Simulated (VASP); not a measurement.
# AlGa3N4 (R3m) in VASP: a series of runs

AlGa3N4 is run at these levels: LDA; tasks: single point.

Program: VASP 6.6.1. These are calculated values, not measurements. Logs are shortened: lines on timing, memory, paths and dates and some standing lists are left out, and cuts for length are marked.

## Step 1: The cell of the first run

The structure is trigonal, space group R3m (No. 160). Conventional cell: a = 6.119 Å, b = 6.119 Å, c = 8.990 Å, α = 90.00°, β = 90.00°, γ = 120.00°. Al (site symmetry 3m) has 4 N at 1.88 to 2.20 Å within 2.5 Å. Ga (site symmetry m) has 4 N at 1.93 to 2.26 Å within 2.6 Å. N (site symmetry m) has 1 Al at 1.88 Å and 3 Ga at 1.93 to 2.26 Å within 2.5 Å. N (site symmetry 3m) has 3 Ga at 1.94 Å and 1 Al at 2.20 Å within 2.6 Å.

## Step 2: Single point, LDA (12.15 Å³/atom)

File INCAR:

```
SYSTEM = AlGa3N4
  ALGO = Normal
  EDIFF = 1E-6
  ENCUT = 1330
  GGA_COMPAT = .False.
  ISIF = 2
  ISMEAR = 0
  LASPH = .True.
  LCHARG = .False.
  LREAL = .False.
  LWAVE = .False.
  NBANDS = 41
  NELM = 120
  PREC = Accurate
  SIGMA = 0.05
```

File KPOINTS:

```
k-points
0
Gamma
  6 6 6
  0 0 0
```

File POSCAR:

```
AlGa3N4
1.0
    4.6145014106      0.2878655087      0.2878655087
    0.2878655087      4.6145014106      0.2878655087
    0.2878655087      0.2878655087      4.6145014106
Al Ga N
1 3 4
Direct
    0.0000000000      0.0000000000      0.0000000000
    0.5000000000      0.5000000000      0.0000000000
    0.5000000000      0.0000000000      0.5000000000
    0.0000000000      0.5000000000      0.5000000000
    0.7548078379      0.7548078379      0.2451921621
    0.7548078379      0.2451921621      0.7548078379
    0.2451921621      0.7548078379      0.7548078379
    0.2451921621      0.2451921621      0.2451921621
```

Potentials or basis: VASP PAW LDA potentials, release 64 (Al, Ga_d, N_h).

Started as:

```console
$ cat potpaw_LDA.64/Al/POTCAR potpaw_LDA.64/Ga_d/POTCAR potpaw_LDA.64/N_h/POTCAR > POTCAR
$ mpirun -np 1 vasp_std > vasp.out
```

OUTCAR:

```text
SYSTEM = AlGa3N4
   EDIFF = 1E-6
   ENCUT = 1330
   ISIF = 2
   ISMEAR = 0
   LASPH = .True.
   LREAL = .False.
   NELM = 120
   PREC = Accurate

 ion  position               nearest neighbor table
   1  0.000  0.000  0.000-   5 1.88   6 1.88   7 1.88   8 2.20   3 3.06   4 3.06   2 3.06   4 3.06
                             2 3.06   3 3.06
   2  0.500  0.500  0.000-   6 1.93   7 1.93   8 1.94   1 3.06   1 3.06
   3  0.500  0.000  0.500-   5 1.93   7 1.93   8 1.94   1 3.06   1 3.06
   4  0.000  0.500  0.500-   5 1.93   6 1.93   8 1.94   1 3.06   1 3.06
   5  0.755  0.755  0.245-   1 1.88   3 1.93   4 1.93
   6  0.755  0.245  0.755-   1 1.88   2 1.93   4 1.93
   7  0.245  0.755  0.755-   1 1.88   2 1.93   3 1.93
   8  0.245  0.245  0.245-   3 1.94   4 1.94   2 1.94   1 2.20

  LATTYP: Found a trigonal (rhomboedric) cell.
 ALAT       =     4.6324244592
 COS(alpha) =     0.1276635746

  Lattice vectors:

 A1 = (   4.6145014106,   0.2878655087,   0.2878655087)
 A2 = (   0.2878655087,   4.6145014106,   0.2878655087)
 A3 = (   0.2878655087,   0.2878655087,   4.6145014106)

Analysis of symmetry for initial positions (statically):
=====================================================================
 Subroutine PRICEL returns:
 Original cell was already a primitive cell.

 Routine SETGRP: Setting up the symmetry group for a
 trigonal (rhombohedral) supercell.

 Subroutine GETGRP returns: Found  6 space group operations
 (whereof  6 operations were pure point group operations)
 out of a pool of 12 trial point group operations.

The static configuration has the point symmetry C_3v.

Analysis of symmetry for dynamics (positions and initial velocities):
=====================================================================
 Subroutine PRICEL returns:
 Original cell was already a primitive cell.

 Routine SETGRP: Setting up the symmetry group for a
 trigonal (rhombohedral) supercell.

 Subroutine GETGRP returns: Found  6 space group operations
 (whereof  6 operations were pure point group operations)
 out of a pool of 12 trial point group operations.

The dynamic configuration has the point symmetry C_3v.

 Subroutine INISYM returns: Found  6 space group operations
 (whereof  6 operations are pure point group operations),
 and found     1 'primitive' translations

----------------------------------------------------------------------------------------

                                     Primitive cell

  volume of cell :      97.1600

  direct lattice vectors                    reciprocal lattice vectors
     4.614501411  0.287865509  0.287865509     0.218307500 -0.012818951 -0.012818951
     0.287865509  4.614501411  0.287865509    -0.012818951  0.218307500 -0.012818951
     0.287865509  0.287865509  4.614501411    -0.012818951 -0.012818951  0.218307500

  length of vectors
     4.632424459  4.632424459  4.632424459     0.219058932  0.219058932  0.219058932

  position of ions in fractional coordinates (direct lattice)
     0.000000000  0.000000000  0.000000000
     0.500000000  0.500000000  0.000000000
     0.500000000  0.000000000  0.500000000
     0.000000000  0.500000000  0.500000000
     0.754807838  0.754807838  0.245192162
     0.754807838  0.245192162  0.754807838
     0.245192162  0.754807838  0.754807838
     0.245192162  0.245192162  0.245192162

  ion indices of the primitive-cell ions
   primitive index   ion index
                 1           1
                 2           2
                 3           3
                 4           4
                 5           5
                 6           6
                 7           7
                 8           8

----------------------------------------------------------------------------------------

 KPOINTS: k-points

Automatic generation of k-mesh.
 Grid dimensions read from file:
 generate k-points for:    6    6    6

 Generating k-lattice:

  Cartesian coordinates                     Fractional coordinates (reciprocal lattice)
     0.036384583 -0.002136492 -0.002136492     0.166666667 -0.000000000  0.000000000
    -0.002136492  0.036384583 -0.002136492    -0.000000000  0.166666667  0.000000000
    -0.002136492 -0.002136492  0.036384583     0.000000000  0.000000000  0.166666667

  Length of vectors
     0.036509822  0.036509822  0.036509822

  Shift w.r.t. Gamma in fractional coordinates (k-lattice)
     0.000000000  0.000000000  0.000000000

 Subroutine IBZKPT returns following result:
 ===========================================

 Found     32 irreducible k-points:

 Following reciprocal coordinates:
            Coordinates               Weight
  0.000000  0.000000  0.000000      1.000000
  0.166667  0.000000  0.000000      6.000000
  0.333333  0.000000  0.000000      6.000000
  0.500000  0.000000  0.000000      3.000000
  0.166667  0.166667  0.000000      6.000000
  0.333333  0.166667  0.000000     12.000000
[... 16 lines left out ...]
  0.500000  0.500000  0.166667      6.000000
 -0.333333  0.500000  0.166667     12.000000
 [... further k-points ...]
   k-points           NKPTS =     32   k-points in BZ     NKDIM =     32   number of bands    NBANDS=     41
   number of dos      NEDOS =    301   number of ions     NIONS =      8
   total plane-waves  NPLWV = 175616
   dimension x,y,z NGX =    56 NGY =   56 NGZ =   56
   dimension x,y,z NGXF=   112 NGYF=  112 NGZF=  112
   ions per type =               1   3   4
   NGX,Y,Z   is equivalent  to a cutoff of  20.10, 20.10, 20.10 a.u.
   NGXF,Y,Z  is equivalent  to a cutoff of  40.19, 40.19, 40.19 a.u.
 SYSTEM =  AlGa3N4
   PREC   = accura    normal or accurate (medium, high low for compatibility)
   ISTART =      0    job   : 0-new  1-cont  2-samecut
   ICHARG =      2    charge: 1-file 2-atom 10-const
   ISPIN  =      1    spin polarized calculation?
   LNONCOLLINEAR =      F non collinear calculations
   LSORBIT =      F    spin-orbit coupling
   LASPH  =      T    aspherical Exc in radial PAW
   ENCUT  = 1330.0 eV  97.75 Ry    9.89 a.u.  13.77 13.77 13.77*2*pi/ulx,y,z
   NELM   =    120;   NELMIN=  2; NELMDL= -5     # of ELM steps
   EDIFF  = 0.1E-05   stopping-criterion for ELM
   LREAL  =      F    real-space projection
   EDIFFG = 0.1E-04   stopping-criterion for IOM
   NSW    =      0    number of steps for IOM
   IBRION =     -1    ionic relax: 0-MD 1-quasi-New 2-CG
   NFREE  =      0    steps in history (QN), initial steepest desc. (CG)
   ISIF   =      2    stress and relaxation
   ISYM   =      2    0-nonsym 1-usesym 2-fastsym
   POTIM  = 0.5000    time-step for ionic-motion
   TEBEG  =    0.0;   TEEND  =   0.0 temperature during run
   PSTRESS=    0.0 pullay stress
   NELECT =      62.0000    total number of electrons
   NUPDOWN=      -1.0000    fix difference up-down
   EMIN   =  10.00;   EMAX   =-10.00  energy-range for DOS
   EFERMI =   0.00;   METHOD = LEGACY
   ISMEAR =     0;   SIGMA  =   0.05  broadening in eV -4-tet -1-fermi 0-gaus
   EFERMI_NEDOS =   21; number of points for ismear=-14 and -15
   IALGO  =     38    algorithm
   IMIX   =      4    mixing-type and parameters
     AMIX     =   0.40;   BMIX     =  1.00
     AMIX_MAG =   1.60;   BMIX_MAG =  1.00
  volume/ion in A,a.u.               =      12.15        81.96
  Fermi-wavevector in a.u.,A,eV,Ry     =   1.409428  2.663433 27.027800  1.986487
  Thomas-Fermi vector in A             =   2.531485
   LORBIT       =      0    0 simple, 1 ext, 2 COOP (PROOUT), +10 PAW based schemes
   GGA     = CA    functional components
   LHFCALC =     F    Hartree Fock is set to
   AEXX    =    0.0000 exact exchange contribution
   IVDW    =     0    specifies the selected vdW correction
   LEPSILON=     F    determine dielectric tensor
   LRPA    =     F    only Hartree local field effects (RPA)
 non-spin polarized calculation
 Gauss-broadening in eV      SIGMA  =   0.05
  energy-cutoff  :     1330.00
  volume of cell :       97.16
 maximum number of plane-waves:     10722
   NGX = 27   NGY = 27   NGZ = 27

 number of electron      62.0000006 magnetization

 Free energy of the ion-electron system (eV)
  ---------------------------------------------------
  ext. energy  EPLUGINS =         0.00000000
  ---------------------------------------------------
  free energy    TOTEN  =       -55.79566652 eV

  energy without entropy =      -55.79566652  energy(sigma->0) =      -55.79566652

 E-fermi :   5.1516     XC(G=0): -11.5078

 val. band max:        4.9270846690   @ k =   0.0000   0.0000   0.0000
 cond. band min:       5.5913637960   @ k =   0.0000   0.0000   0.0000
 fundamental gap:      0.6642791270
 Fermi energy:         5.1516445555

 k-point     1 :       0.0000    0.0000    0.0000
  band No.  band energies     occupation
      1     -10.4701      2.00000
      2      -9.7967      2.00000
      3      -9.6243      2.00000
      4      -9.6243      2.00000
      5      -8.7290      2.00000
      6      -8.7127      2.00000
[... 33 lines left out ...]
     40      14.9324      0.00000
     41      14.9532      0.00000

 k-point     2 :       0.1667    0.0000    0.0000
  band No.  band energies     occupation
      1     -10.3803      2.00000
      2      -9.7977      2.00000
      3      -9.6303      2.00000
      4      -9.6223      2.00000
      5      -8.7178      2.00000
      6      -8.7124      2.00000
[... 33 lines left out ...]
     40      14.7730      0.00000
     41      14.9405      0.00000

 k-point     3 :       0.3333    0.0000    0.0000
  band No.  band energies     occupation
      1     -10.1607      2.00000
      2      -9.8094      2.00000
      3      -9.6520      2.00000
      4      -9.6182      2.00000
      5      -8.7049      2.00000
      6      -8.6979      2.00000
[... 875 lines left out ...]
      2      -9.8493      2.00000
      3      -9.6505      2.00000
      4      -9.6465      2.00000
      5      -8.7133      2.00000
      6      -8.6986      2.00000
[... 33 lines left out ...]
     40      13.8984      0.00000
     41      13.9791      0.00000

 k-point    24 :      -0.3333    0.5000    0.1667
  band No.  band energies     occupation
      1      -9.9299      2.00000
      2      -9.8219      2.00000
      3      -9.6491      2.00000
      4      -9.6436      2.00000
      5      -8.7115      2.00000
      6      -8.6965      2.00000
[... 33 lines left out ...]
     40      14.0462      0.00000
     41      14.1557      0.00000

 [... further k-points ...]

------------------------ aborting loop because EDIFF is reached ----------------------------------------

  FORCE on cell =-STRESS in cart. coord.  units (eV):
  Direction    XX          YY          ZZ          XY          YZ          ZX
  --------------------------------------------------------------------------------------
  -------------------------------------------------------------------------------------
  Total       -6.5816231     -6.5816231     -6.5816231     -9.5179449     -9.5179449     -9.5179449
  in kB     -108.5315702   -108.5315702   -108.5315702   -156.9517869   -156.9517869   -156.9517869
  external PRESSURE =    -108.5315702 kB  Pullay stress =       0.0000000 kB

 VOLUME and BASIS-vectors are now :
 -----------------------------------------------------------------------------
  energy-cutoff  :     1330.00
  volume of cell :       97.16
      direct lattice vectors                 reciprocal lattice vectors
     4.614501411  0.287865509  0.287865509     0.218307500 -0.012818951 -0.012818951
     0.287865509  4.614501411  0.287865509    -0.012818951  0.218307500 -0.012818951
     0.287865509  0.287865509  4.614501411    -0.012818951 -0.012818951  0.218307500

 POSITION                                       TOTAL-FORCE (eV/Angst)
 -----------------------------------------------------------------------------------
      0.00000      0.00000      0.00000        -0.064650     -0.064650     -0.064650
      2.45118      2.45118      0.28787        -0.099449     -0.099449     -0.102263
      2.45118      0.28787      2.45118        -0.099449     -0.102263     -0.099449
      0.28787      2.45118      2.45118        -0.102263     -0.099449     -0.099449
      3.77093      3.77093      1.56601         0.130534      0.130534      0.129453
      3.77093      1.56601      3.77093         0.130534      0.129453      0.130534
      1.56601      3.77093      3.77093         0.129453      0.130534      0.130534
      1.27260      1.27260      1.27260        -0.024710     -0.024710     -0.024710
 -----------------------------------------------------------------------------------
    total drift:                               -0.000227     -0.000227     -0.000227

  FREE ENERGIE OF THE ION-ELECTRON SYSTEM (eV)
  ---------------------------------------------------
  free  energy   TOTEN  =       -55.7956665221 eV

  energy  without entropy=      -55.7956665221  energy(sigma->0) =      -55.79566652
```

Run time: 8 min. Hardware: 1 thread of Intel Xeon Platinum 8259CL at 2.50GHz (Skylake/Cascade Lake), shared host; peak memory 0.61 GiB.

Results:

```
Free energy            : -55.7957 eV
Pressure               : -10.9 GPa
Largest force          : 0.225 eV/Å
Band gap on the k mesh : 0.66 eV
```

Forces in eV/Å, atoms in the order of the input:
```
Al  -0.065 -0.065 -0.065
Ga  -0.099 -0.099 -0.102
Ga  -0.099 -0.102 -0.099
Ga  -0.102 -0.099 -0.099
N    0.131  0.131  0.129
N    0.131  0.129  0.131
N    0.129  0.131  0.131
N   -0.025 -0.025 -0.025
```

Levels at points of the mesh, in eV from the valence-band top:
| k point | band 27 | band 28 | band 29 | band 30 | band 31 | band 32 | band 33 | band 34 | band 35 | band 36 |
| --- | --- | --- | --- | --- | --- | --- | --- | --- | --- | --- |
| (0.00, 0.00, 0.00) | -1.90 | -1.88 | -0.96 | 0.00 | 0.00 | 0.66 | 2.57 | 2.57 | 2.85 | 6.11 |
| (0.50, 0.00, 0.00) | -3.10 | -2.14 | -1.95 | -1.12 | -0.87 | 3.53 | 3.59 | 5.02 | 5.34 | 7.09 |
| (0.50, 0.50, 0.00) | -2.98 | -1.34 | -1.28 | -0.85 | -0.65 | 4.52 | 4.74 | 5.18 | 6.10 | 6.57 |
| (0.50, 0.50, 0.50) | -1.16 | -1.16 | -1.01 | -0.32 | -0.32 | 3.25 | 3.25 | 4.01 | 5.80 | 7.35 |

Caveat: the cell stands under tension; semilocal functionals underestimate gaps, and a narrow one can read as zero.

(Part 1 of 4 ends here.)
